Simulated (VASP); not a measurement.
Here is a VASP 6.6.1 calculation.

The input INCAR:

```
PREC     = Accurate       # precision mode
ENCUT    = 400            # plane-wave cutoff, eV
EDIFF    = 1E-6           # SCF threshold, eV
ISMEAR   = 0              # smearing method
SIGMA    = 0.04           # smearing width, eV
LREAL    = F              # projectors in reciprocal space
LASPH    = T              # aspherical terms in the spheres
NELM     = 120            # most SCF steps
ALGO     = Normal         # electronic algorithm
ISIF     = 2              # what is computed and relaxed
LWAVE    = F              # write WAVECAR
LCHARG   = F              # write CHGCAR
LDIPOL   = T            
IDIPOL   = 3            
DIPOL    = 0.5 0.5 0.645
GGA      = PE             # functional
NBANDS   = 18             # bands
GGA_COMPAT= F            
NELMDL   = -8
```

Contents of KPOINTS:

```
regular mesh
0
Gamma
  12 12 1
```

Contents of POSCAR:

```
PtSe2
1.0
    3.7001365492      0.0000000000      0.0000000000
   -1.8500682746      3.2044122491      0.0000000000
    0.0000000000      0.0000000000     24.1000000000
Se Pt
2 1
Direct
    0.0000000000      0.0000000000      0.5895460403
    0.3333333333      0.6666666667      0.7003249390
    0.6666666667      0.3333333333      0.6449282744
```

Potentials or basis: VASP PAW PBE potentials, release 64 (Se, Pt).

Command:

```bash
$ cat potpaw_PBE.64/Se/POTCAR potpaw_PBE.64/Pt/POTCAR > POTCAR
$ mpirun -np 1 vasp_std > vasp.out
```

Question: Estimate the band gap on the k mesh.

Answer: 1.35 eV (least direct gap 1.67 eV).

Forces on the atoms (eV/Å):
```
Se   0.000  0.000 -0.001
Se   0.000  0.000 -0.001
Pt   0.000  0.000  0.003
```

Caveat: spin-orbit coupling is left out, which moves the levels of the heavy elements.

Timing: the PBE single point behind this (3 atoms in its input) took 1.7 min (wall time) on one MPI rank of Intel Xeon 8481C. The host was shared, so the time is rough.
